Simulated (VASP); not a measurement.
# Nb4SiS8F3 in VASP: single point with PBE+D3(BJ)

Aim: the single point of Nb4SiS8F3 with PBE+D3(BJ).

Program: VASP 6.6.1. These are calculated values, not measurements. Logs are shortened: lines on timing, memory, paths and dates and some standing lists are left out, and cuts for length are marked.

### 1 The cell of the first run

The cell holds a slab with vacuum, 16 atoms: a = 6.700 Å, b = 6.700 Å, c = 16.150 Å, α = 90.00°, β = 90.00°, γ = 120.00°.

### 2 Single point, PBE+D3(BJ)

INCAR reads:

```
SYSTEM = Nb4SiS8F3
ALGO = Normal ; EDIFF = 1E-6
ENCUT = 520 ; GGA = PE
GGA_COMPAT = .FALSE. ; ISIF = 2
ISMEAR = 0 ; IVDW = 12
LASPH = .TRUE. ; LCHARG = .FALSE.
LREAL = .FALSE. ; LWAVE = .FALSE.
NBANDS = 76 ; NELM = 120
NELMDL = -8 ; PREC = Accurate
SIGMA = 0.1
```

KPOINTS reads:

```
k-points
0
G
  3 3 1
  0 0 0
```

POSCAR reads:

```
Nb4SiS8F3
1.0
    6.7000000000      0.0000000000      0.0000000000
   -3.3500000000      5.8023700000      0.0000000000
    0.0000000000      0.0000000000     16.1500000000
Nb S Si F
4 8 1 3
Direct
   -0.0533039913     -0.0176458930      0.1526850774
   -0.0340554242      0.4918867635      0.1510512074
    0.4756283793     -0.0179569728      0.1527624768
    0.4758788308      0.5114093034      0.1527627245
    0.2992248509      0.1585419406      0.2453484830
    0.2995251232      0.1586574107      0.0651008050
    0.2960181551      0.6565960116      0.2498172755
    0.2984425534      0.6580107784      0.0547812384
    0.8006229760      0.1618683400      0.2497980805
    0.7997490724      0.1595563537      0.0547609288
    0.8012342443      0.6571971453      0.2498302167
    0.7999912872      0.6582503356      0.0547580186
    0.2978568122      0.1578849677      0.3787764087
    0.0425509916      0.0477694459      0.4118774613
    0.4428784759      0.4131653100      0.4118971517
    0.4076532614      0.0124769706      0.4119180805
```

Potentials or basis: VASP PAW PBE potentials, release 64 (Nb_sv, S, Si, F).

Run with:

```
cat potpaw_PBE.64/Nb_sv/POTCAR potpaw_PBE.64/S/POTCAR potpaw_PBE.64/Si/POTCAR potpaw_PBE.64/F/POTCAR > POTCAR
mpirun -np 1 vasp_std > vasp.out
```

OUTCAR:

```text
SYSTEM = Nb4SiS8F3
   EDIFF = 1E-6
   ENCUT = 520
   GGA = PE
   ISIF = 2
   ISMEAR = 0
   IVDW = 12
   LASPH = .TRUE.
   LREAL = .FALSE.
   NELM = 120
   NELMDL = -8
   PREC = Accurate
 IVDW          = 12

 ion  position               nearest neighbor table
   1  0.947  0.982  0.153-  11 2.46   9 2.46  12 2.46  10 2.46   6 2.49   5 2.53
   2  0.966  0.492  0.151-  12 2.48  10 2.48   8 2.48   9 2.49  11 2.49   7 2.49
   3  0.476  0.982  0.153-   9 2.45   7 2.46   8 2.46  10 2.46   6 2.49   5 2.54
   4  0.476  0.511  0.153-   7 2.46  11 2.46   8 2.46  12 2.46   6 2.49   5 2.54
   5  0.299  0.159  0.245-  13 2.15   1 2.53   4 2.54   3 2.54
   6  0.300  0.159  0.065-   1 2.49   3 2.49   4 2.49
   7  0.296  0.657  0.250-   4 2.46   3 2.46   2 2.49
   8  0.298  0.658  0.055-   3 2.46   4 2.46   2 2.48
   9  0.801  0.162  0.250-   3 2.45   1 2.46   2 2.49
  10  0.800  0.160  0.055-   1 2.46   3 2.46   2 2.48
  11  0.801  0.657  0.250-   1 2.46   4 2.46   2 2.49
  12  0.800  0.658  0.055-   1 2.46   4 2.46   2 2.48
  13  0.298  0.158  0.379-  16 1.58  15 1.58  14 1.58   5 2.15
  14  0.043  0.048  0.412-  13 1.58
  15  0.443  0.413  0.412-  13 1.58
  16  0.408  0.012  0.412-  13 1.58

  LATTYP: Found a hexagonal cell.
 ALAT       =     6.7000000000
 C/A-ratio  =     2.4104477612

  Lattice vectors:

 A1 = (   6.7000000000,   0.0000000000,   0.0000000000)
 A2 = (  -3.3500000000,   5.8023700000,   0.0000000000)
 A3 = (   0.0000000000,   0.0000000000,  16.1500000000)

Analysis of symmetry for initial positions (statically):
=====================================================================
 Subroutine PRICEL returns:
 Original cell was already a primitive cell.

 Routine SETGRP: Setting up the symmetry group for a
 hexagonal supercell.

 Subroutine GETGRP returns: Found  1 space group operations
 (whereof  1 operations were pure point group operations)
 out of a pool of 24 trial point group operations.

The static configuration has the point symmetry C_1 .

Analysis of symmetry for dynamics (positions and initial velocities):
=====================================================================
 Subroutine PRICEL returns:
 Original cell was already a primitive cell.

 Routine SETGRP: Setting up the symmetry group for a
 hexagonal supercell.

 Subroutine GETGRP returns: Found  1 space group operations
 (whereof  1 operations were pure point group operations)
 out of a pool of 24 trial point group operations.

[... 113 lines left out ...]
   NFREE  =      0    steps in history (QN), initial steepest desc. (CG)
   ISIF   =      2    stress and relaxation
   ISYM   =      2    0-nonsym 1-usesym 2-fastsym
   POTIM  = 0.5000    time-step for ionic-motion
   TEBEG  =    0.0;   TEEND  =   0.0 temperature during run
   PSTRESS=    0.0 pullay stress
   NELECT =     125.0000    total number of electrons
   NUPDOWN=      -1.0000    fix difference up-down
   EMIN   =  10.00;   EMAX   =-10.00  energy-range for DOS
   EFERMI =   0.00;   METHOD = LEGACY
   ISMEAR =     0;   SIGMA  =   0.10  broadening in eV -4-tet -1-fermi 0-gaus
   EFERMI_NEDOS =   21; number of points for ismear=-14 and -15
   IALGO  =     38    algorithm
   IMIX   =      4    mixing-type and parameters
     AMIX     =   0.40;   BMIX     =  1.00
     AMIX_MAG =   1.60;   BMIX_MAG =  1.00
  volume/ion in A,a.u.               =      39.24       264.81
  Fermi-wavevector in a.u.,A,eV,Ry     =   0.955933  1.806451 12.433100  0.913807
  Thomas-Fermi vector in A             =   2.084815
   LORBIT       =      0    0 simple, 1 ext, 2 COOP (PROOUT), +10 PAW based schemes
   GGA     = PE    functional components
   LHFCALC =     F    Hartree Fock is set to
   AEXX    =    0.0000 exact exchange contribution
   IVDW    =    12    specifies the selected vdW correction
   LEPSILON=     F    determine dielectric tensor
   LRPA    =     F    only Hartree local field effects (RPA)
 non-spin polarized calculation
 Gauss-broadening in eV      SIGMA  =   0.10
  energy-cutoff  :      520.00
  volume of cell :      627.85
 maximum number of plane-waves:     16957
 NGX is ok and might be reduce to    50
   NGX = 25   NGY = 25   NGZ = 61

 number of electron     124.9999988 magnetization

 Free energy of the ion-electron system (eV)
  ---------------------------------------------------
  ext. energy  EPLUGINS =         0.00000000
  ---------------------------------------------------
  free energy    TOTEN  =      -109.31588305 eV

  energy without entropy =     -109.28571088  energy(sigma->0) =     -109.30079697

 E-fermi :  -0.4745     XC(G=0):  -5.2598

 val. band max:       -0.6820813498   @ k =   0.3333   0.3333   0.0000
 cond. band min:      -0.4272129091   @ k =  -0.3333   0.3333   0.0000
 fundamental gap:      0.2548684406
 Fermi energy:        -0.4744991144

 k-point     1 :       0.0000    0.0000    0.0000
  band No.  band energies     occupation
      1     -55.5770      2.00000
      2     -55.5425      2.00000
      3     -55.5424      2.00000
      4     -55.4941      2.00000
      5     -31.8850      2.00000
      6     -31.8849      2.00000
[... 374 lines left out ...]
     73       2.5908      0.00000
     74       2.6803      0.00000
 [bands above 74 left out]

------------------------ aborting loop because EDIFF is reached ----------------------------------------

 Edisp (eV)   -4.13910

 E8    (eV) :    -1.7838

  FORCE on cell =-STRESS in cart. coord.  units (eV):
  Direction    XX          YY          ZZ          XY          YZ          ZX
  --------------------------------------------------------------------------------------
  -------------------------------------------------------------------------------------
  Total      -1.82372    -1.82298    -0.69759    -0.00926     0.02959     0.05616
  in kB      -4.65389    -4.65201    -1.78015    -0.02363     0.07552     0.14331
  external pressure =       -3.70 kB  Pullay stress =        0.00 kB

 VOLUME and BASIS-vectors are now :
 -----------------------------------------------------------------------------
  energy-cutoff  :      520.00
  volume of cell :      627.85
      direct lattice vectors                 reciprocal lattice vectors
     6.700000000  0.000000000  0.000000000     0.149253731  0.086171685  0.000000000
    -3.350000000  5.802370000  0.000000000     0.000000000  0.172343370  0.000000000
     0.000000000  0.000000000 16.150000000     0.000000000  0.000000000  0.061919505

 POSITION                                       TOTAL-FORCE (eV/Angst)
 -----------------------------------------------------------------------------------
      3.05198      5.69998      2.46586        -0.028267     -0.016927      0.004124
      4.82401      2.85411      2.43948         0.004047      0.002961     -0.001159
     -0.10313      5.69818      2.46711         0.018201     -0.010921     -0.008755
      1.47517      2.96739      2.46712        -0.000314      0.021646     -0.008707
      1.47369      0.91992      3.96238        -0.004306     -0.003417      0.032753
      1.47532      0.92059      1.05138        -0.002284     -0.000084      0.030851
[... 8 lines left out ...]
      1.58318      2.39734      6.65214         0.019363      0.209614      0.078688
      2.68948      0.07240      6.65248         0.179921     -0.119350      0.078136
 -----------------------------------------------------------------------------------
    total drift:                               -0.000884     -0.000998     -0.001592

  FREE ENERGIE OF THE ION-ELECTRON SYSTEM (eV)
  ---------------------------------------------------
  free  energy   TOTEN  =      -113.4549831603 eV

  energy  without entropy=     -113.4248109931  energy(sigma->0) =     -113.43989708
```

OSZICAR:

```text
N       E                     dE             d eps       ncg     rms          rms(c)
DAV:   1     0.122826464943E+04    0.12283E+04   -0.59469E+04   856   0.140E+03
DAV:   2     0.290267527318E+02   -0.11992E+04   -0.11720E+04  1072   0.434E+02
DAV:   3    -0.105998592858E+03   -0.13503E+03   -0.13379E+03   976   0.138E+02
[... 20 lines left out ...]
DAV:  24    -0.109315863108E+03   -0.64953E-04   -0.16301E-06   744   0.384E-03    0.150E-03
DAV:  25    -0.109315875527E+03   -0.12419E-04   -0.27871E-07   584   0.253E-03    0.731E-04
DAV:  26    -0.109315880079E+03   -0.45514E-05   -0.15506E-07   560   0.205E-03    0.691E-04
DAV:  27    -0.109315882433E+03   -0.23549E-05   -0.16119E-07   608   0.166E-03    0.324E-04
DAV:  28    -0.109315883051E+03   -0.61743E-06   -0.67923E-08   536   0.136E-03
   1 F= -.11345498E+03 E0= -.11343990E+03  d E =-.301722E-01
```

Wall time 9.8 min (1 thread of AMD EPYC 7R43 (Zen 3), shared host); peak memory 0.68 GiB.

What came out:

- Free energy: -113.4550 eV
- Largest force: 0.279 eV/Å
- Band gap on the k mesh: zero (an odd number of electrons rules out a gap without spin polarisation)
- Dispersion energy per atom: -0.259 eV

Forces on the atoms (eV/Å):
```
Nb  -0.028 -0.017  0.004
Nb   0.004  0.003 -0.001
Nb   0.018 -0.011 -0.009
Nb   0.000  0.022 -0.009
S   -0.004 -0.003  0.033
S   -0.002  0.000  0.031
S    0.001  0.001 -0.028
S    0.002  0.001  0.032
S    0.007 -0.004 -0.030
S   -0.001 -0.004  0.033
S    0.000  0.008 -0.034
S   -0.005  0.000  0.033
Si  -0.001  0.002 -0.279
F   -0.189 -0.088  0.067
F    0.019  0.210  0.079
F    0.180 -0.119  0.078
```

Caveat: the k points lie up to 0.36 Å⁻¹ apart, too coarse for converged energies and pressures of a metal; there is no dipole correction, which matters where the two faces differ; an odd number of electrons without spin polarisation forces a metal; a magnetic or distorted state may lie lower.

The gap in the log of VASP goes by the Fermi energy; the results here count the filled bands.